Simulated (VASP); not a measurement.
Runs of VASP 6.6.1 on K. Symmetry: Im-3m, No. 229, cubic system. The conventional cell has a = 5.236 Å, b = 5.236 Å, c = 5.236 Å, α = 90.00°, β = 90.00°, γ = 90.00°. 

```csv
level,smearing,gap on the mesh (eV),pressure (GPa)
PBE,gaussian 0.1 eV,none,0.1
BLYP,gaussian 0.1 eV,none,(a)
RPBE,gaussian 0.1 eV,none,0.5
PBE,methfessel-paxton 0.063 eV,none,0.1
PBE,gaussian 0.136057 eV,none,0.1
PBE,tetrahedron,none,0.1
```

Alike in all rows: task single point; potentials or basis VASP PAW PBE potentials, release 64 (K_sv); no spin polarisation; cell as given; k mesh 6 × 6 × 6; cutoff (eV) 500.

Q: Fill in the values left out.

A: (a) 0.2.

Caveats: the PAW data sets were made with another functional, which shifts forces and pressure a little (at least some runs); tetrahedron occupations give inexact forces and stress in metals (at least some runs).

A gap of «none» marks levels without a gap at the run's occupations.

Wall-clock times: PBE single point (4 runs), 8.6 to 11 s each; RPBE single point, 9.7 s; BLYP single point, 20 s. They ran on one MPI rank of AMD EPYC 7R13 (Zen 3). Launch command: `mpirun -np 1 vasp_std > vasp.out`. This isn't a like-for-like benchmark. The hosts were shared, so the times are rough.
